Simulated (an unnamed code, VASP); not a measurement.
# One calculation of AlRu, two programs

File INCAR:

```
SYSTEM = AlRu
ALGO = Normal ; DIPOL = 0.5 0.5 0.327
EDIFF = 1E-6 ; ENCUT = 400
GGA = PE ; GGA_COMPAT = .False.
IDIPOL = 3 ; ISIF = 2
ISMEAR = 1 ; LASPH = .True.
LCHARG = .True. ; LDIPOL = .True.
LELF = .True. ; LREAL = .False.
LVACPOTAV = .True. ; LVHAR = .True.
LWAVE = .False. ; NBANDS = 44
NELM = 120 ; NELMDL = -8
PREC = Accurate ; SIGMA = 0.1
```

Contents of KPOINTS:

```
k-points
0
Gamma
  12 8 1
  0 0 0
```

POSCAR

```
AlRu
1.0
    3.0037824999      0.0000000000      0.0000000000
    0.0000000000      4.2479899697      0.0000000000
    0.0000000000      0.0000000000     28.0620453403
Ru Al
4 4
Direct
    0.0000000000      0.0000000000      0.2138119274
    0.0000000000      0.5000000000      0.2887243452
    0.0000000000      0.0000000000      0.3652845318
    0.0000000000      0.5000000000      0.4431367044
    0.5000000000      0.5000000000      0.2138119274
    0.5000000000      0.0000000000      0.2895632251
    0.5000000000      0.5000000000      0.3634210301
    0.5000000000      0.0000000000      0.4389443356
```

Input for the unnamed code:

```yaml
crystal:
  lattice:
    - [3.0037824999, 0.0, 0.0]
    - [0.0, 4.2479899697, 0.0]
    - [0.0, 0.0, 28.0620453403]
  atoms:
    - { symbol: Ru, position: [0.0, 0.0, 0.2138119274] }
    - { symbol: Al, position: [0.5, 0.5, 0.2138119274] }
    - { symbol: Ru, position: [0.0, 0.5, 0.2887243452] }
    - { symbol: Al, position: [0.5, 0.0, 0.2895632251] }
    - { symbol: Ru, position: [0.0, 0.0, 0.3652845318] }
    - { symbol: Al, position: [0.5, 0.5, 0.3634210301] }
    - { symbol: Ru, position: [0.0, 0.5, 0.4431367044] }
    - { symbol: Al, position: [0.5, 0.0, 0.4389443356] }
basis:
  ecutwfc: 420
kpoints:
  mp_grid: { grid: [12, 8, 1] }
hamiltonian:
  xc: pbe
  pseudopotentials: { kind: paw, paw: { folder: soft_1 } }
scf:
  occupations: { method: methfessel_paxton, width: 0.1 }
  n_extra_bands: 10
  max_iter: 160
output:
  forces: true
  eigenvalues: true
  write_density: true
  write_potential: true
  elf: true
  volumetric_format: npy
efield:
  axis: 3
  dipole_correction: true
```

Alike in both runs: task single point; functional PBE; k mesh 12 × 8 × 1; occupations methfessel-paxton of order 1, width 0.1 eV; no spin polarisation.

```csv
,VASP,unnamed code
version,VASP 6.6.1,unnamed code
potentials or method,"VASP PAW PBE potentials, release 64 (Ru_pv, Al), cutoff 400 eV","scalar-relativistic, plane waves, PAW"
valence electrons in the cell,68,76
```

```tsv
	VASP	unnamed code	unnamed code less VASP
gap on the k mesh at the Fermi level (eV)	none	none	-
rms of the force components (eV/Å)	0.193	0.193	-0.0003
```

A gap of «none» marks a metal or a gap that the smearing closes. With one functional, cell and mesh, what is left measures potentials, basis and numerics. VASP's potentials hold 68 valence electrons a cell and the unnamed code's 76, so a difference there can come from the potentials and not from the codes. The unnamed code's warnings: xc potential rough in thin density.

Cost of the runs:

|  | unnamed code | VASP |
| --- | --- | --- |
| wall time | 18 s | not given |
| run on | 4 threads | 1 core |
| processor | Intel Xeon Platinum 8375C (Ice Lake) | virtual AMD Turin |
| launch command | `dft run input.yaml --threads 4 --pin off --max-ram 10240MiB --backend cpu --events-out ev --progress --plain --runs-dir out` | `mpirun -np 1 vasp_std > vasp.out` |

Each run was timed once on a shared host, so it is rough. A run may also have computed things that aren't shown. The unnamed code was a development build.
